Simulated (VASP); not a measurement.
A run of VASP 6.6.1 is set up as follows.

Contents of INCAR:

```
ALGO = Normal
EDIFF = 1E-6
ENCUT = 600
GGA = RE
GGA_COMPAT = False
ISIF = 2
ISMEAR = 0
IVDW = 12
LASPH = True
LCHARG = True
LELF = True
LREAL = False
LVHAR = True
LWAVE = False
NBANDS = 16
NELM = 120
PREC = Accurate
SIGMA = 0.05
```

File KPOINTS:

```
k-points
0
Gamma
  10 10 8
```

File POSCAR:

```
WC
1.0
    2.8830982390      0.0000000000      0.0000000000
   -1.4415491195      2.4968363166      0.0000000000
    0.0000000000      0.0000000000      2.8164772997
W C
1 1
Direct
    0.0000000000      0.0000000000      0.0000000000
    0.6666666667      0.3333333333      0.5000000000
```

Potentials or basis: VASP PAW PBE potentials, release 64 (W_sv, C).

Launch:

```console
$ cat potpaw_PBE.64/W_sv/POTCAR potpaw_PBE.64/C/POTCAR > POTCAR
$ mpirun -np 1 vasp_std > vasp.out
```

**Question.** What does it give for the pressure?

**Answer.** 5.4 GPa.

**Question.** Estimate the dispersion energy per atom.

**Answer.** -0.884 eV.

**Question.** Predict the band gap on the k mesh.

**Answer.** Zero (bands 9 and 10 overlap by 1.26 eV).

Stress tensor (GPa, compression positive):
```
5.29 0.00 0.00
0.00 5.29 0.00
0.00 0.00 5.58
```

Caveat: the cell stands under pressure; the PAW data sets were made with another functional, which shifts forces and pressure a little; spin-orbit coupling is left out, which moves the levels of the heavy elements.

Time and hardware: the revPBE+D3(BJ) single point behind this (2 atoms in its input) needed 14 s (wall time) on one MPI rank of Intel Xeon 8481C. The host was shared, so the time is rough.
